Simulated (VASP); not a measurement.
The system is BeZn3Se4.

```
CELL_PARAMETERS angstrom
-2.73822 2.73822 5.47644
2.73822 -2.73822 5.47644
2.73822 2.73822 -5.47644
ATOMIC_POSITIONS crystal
Be 0.00000 0.00000 0.00000
Zn 0.75000 0.25000 0.50000
Zn 0.50000 0.50000 0.00000
Zn 0.25000 0.75000 0.50000
Se 0.87500 0.37500 0.00000
Se 0.62500 0.62500 0.50000
Se 0.37500 0.87500 0.00000
Se 0.12500 0.12500 0.50000
```

```yaml
Program: VASP 6.6.1
Task: relaxation of cell and atoms
Functional: PBE
Potentials_or_basis: VASP PAW PBE potentials, release 64 (Be, Zn, Se)
Cutoff: 600 eV
k_mesh: 4 × 4 × 4
Occupations: gaussian, width 0.1 eV
Spin: no spin polarisation
```

At the start: pressure 5.9 GPa; volume 20.53 Å³/atom.

Q: How do energy, volume and symmetry change on relaxing?

A: Over 7 steps the energy falls by 82.2 meV/atom and the volume is 21.90 Å³/atom (+6.7 %); space group I-42m (No. 121, to 0.1 Å) before and after.

The path:
```
step  energy change (eV)  largest force (eV/Å)  pressure (GPa)  volume (Å³)
   1              0.0000                1.5269            5.89       164.25
   2             -0.4906                0.6416           -2.08       182.84
   3             -0.4926                0.6933           -1.66       181.50
   4             -0.6128                0.3867           -0.88       178.23
   5             -0.6564                0.0754            0.10       174.86
   6             -0.6565                0.0739            0.06       174.99
   7             -0.6575                0.0330           -0.01       175.17
```

Final structure:
```yaml
crystal:
  lattice:
    - [-2.79905, 2.79905, 5.58958]
    - [2.79905, -2.79905, 5.58958]
    - [2.79905, 2.79905, -5.58958]
  atoms:
    - { symbol: Be, position: [0.00000, 0.00000, 0.00000] }
    - { symbol: Zn, position: [0.75000, 0.25000, 0.50000] }
    - { symbol: Zn, position: [0.50000, 0.50000, 0.00000] }
    - { symbol: Zn, position: [0.25000, 0.75000, 0.50000] }
    - { symbol: Se, position: [0.88464, 0.35075, 0.00000] }
    - { symbol: Se, position: [0.64925, 0.64925, 0.53389] }
    - { symbol: Se, position: [0.35075, 0.88464, 0.00000] }
    - { symbol: Se, position: [0.11536, 0.11536, 0.46611] }
```

The PBE cell relaxation behind this (8 atoms in its input) took 12 min (wall time) on one MPI rank of Intel Xeon Platinum 8488C (Sapphire Rapids). Command: `mpirun -np 1 vasp_std > vasp.out`. The host was shared with other jobs, which can slow a run.
